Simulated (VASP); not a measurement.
Here is a VASP 6.6.1 calculation.

INCAR

```
SYSTEM = MoS2
PREC = Accurate ; ENCUT = 500
EDIFF = 1E-7 ; ISMEAR = -1
SIGMA = 0.1 ; LREAL = .False.
LASPH = .True. ; NELM = 120
ALGO = Normal ; ISIF = 3
LWAVE = .False. ; LCHARG = .False.
GGA = CA ; IBRION = 2
NSW = 80 ; EDIFFG = -0.01
PSTRESS = 200.0 ; GGA_COMPAT = .False.
NELMIN = 4
```

The input KPOINTS:

```
regular mesh
0
Gamma
  10 10 5
  0 0 0
```

Contents of POSCAR:

```
MoS2
1.0
    3.2274600000      0.0000000000      0.0000000000
   -1.6137300000      2.7950700000      0.0000000000
    0.0000000000      0.0000000000      6.3124700000
Mo S
1 2
Direct
    0.0000000000      0.0000000000      0.5000000000
    0.3333333333      0.6666666667      0.2553200000
    0.6666666667      0.3333333333      0.7446800000
```

Potentials or basis: VASP PAW LDA potentials, release 64 (Mo_sv, S).

The run is started by

```bash
$ cat potpaw_LDA.64/Mo_sv/POTCAR potpaw_LDA.64/S/POTCAR > POTCAR
$ mpirun -np 1 vasp_std > vasp.out
```

Problem. Predict the space group after relaxing (to 0.1 Å).

Solution. P-3m1 (No. 164).

Problem. What does it give for the relaxed cell?

Solution. a = 3.045 Å, b = 3.045 Å, c = 5.119 Å, α = 90.00°, β = 90.00°, γ = 120.00°.

Problem. Predict the relaxed volume.

Solution. 13.70 Å³/atom.

Problem. What does it give for the band gap on the k mesh?

Solution. Zero (bands 13 and 14 overlap by 1.59 eV).

Final structure:
```yaml
crystal:
  lattice:
    - [3.04486, 0.00000, 0.00000]
    - [-1.52243, 2.63695, 0.00000]
    - [0.00000, 0.00000, 5.11886]
  atoms:
    - { symbol: Mo, position: [0.00000, 0.00000, 0.50000] }
    - { symbol: S, position: [0.33333, 0.66667, 0.19473] }
    - { symbol: S, position: [0.66667, 0.33333, 0.80527] }
```

Caveat: the cell is relaxed towards a set pressure, so the run minimises the enthalpy, not the energy; the volume moved by over 15 % at a fixed basis, so the end points are rough.

Time and hardware: the LDA cell relaxation behind this (3 atoms in its input) needed 18 min of wall time on one MPI rank of virtual AMD Turin. The host was shared with other jobs, which can slow a run.
